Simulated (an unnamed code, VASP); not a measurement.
Two plane-wave programs on Nb3Sn

```
CELL_PARAMETERS angstrom
5.25857 0.00000 0.00000
0.00000 5.25857 0.00000
0.00000 0.00000 5.25857
ATOMIC_POSITIONS crystal
Nb 0.25000 0.00000 0.50000
Nb 0.50000 0.75000 0.00000
Nb 0.75000 0.00000 0.50000
Nb 0.50000 0.25000 0.00000
Nb 0.00000 0.50000 0.75000
Nb 0.00000 0.50000 0.25000
Sn 0.00000 0.00000 0.00000
Sn 0.50000 0.50000 0.50000
```

Alike in both runs: functional PBEsol; k mesh 8 × 8 × 8; occupations gaussian, width 0.1 eV; no spin polarisation.

The unnamed code relaxed the structure, and its values are those at the end. VASP's run is a single point on that final structure, the one shown.

|  | VASP | unnamed code |
| --- | --- | --- |
| version | VASP 6.6.1 | unnamed code |
| potentials or method | VASP PAW PBE potentials, release 64 (Nb_sv, Sn_d) | scalar-relativistic, plane waves, PAW |
| plane-wave cutoff (eV) | 500 | 420 |
| valence electrons in the cell | 106 | 106 |

The unnamed code gave:

| Quantity | Value |
| --- | --- |
| gap on the k mesh at the Fermi level (eV) | none |
| pressure (GPa) | 0.0 |

**Question.** Estimate VASP's values.

**Answer.** gap on the k mesh at the Fermi level (eV): none; pressure (GPa): -0.2.

VASP's potentials were made for PBE, not for PBEsol. A gap of «none» marks a metal or a gap that the smearing closes. The functional is the same, so the differences come from potentials, cutoffs and numerics.

Cost of the runs:

|  | unnamed code | VASP |
| --- | --- | --- |
| wall time | 192 s | not given |
| run on | 1 thread | 1 core |
| processor | Intel Xeon at 2.5 GHz (Skylake/Cascade Lake) | virtual AMD Turin |
| launch command | `dft run input.yaml --threads 1 --pin off --max-ram 3072MiB --backend cpu --events-out ev --progress --plain --runs-dir out` | `mpirun -np 1 vasp_std > vasp.out` |

Each run was timed once on a shared host, so it is rough. The unnamed code's time covers its whole relaxation, of 5 steps. The unnamed code was a development build.
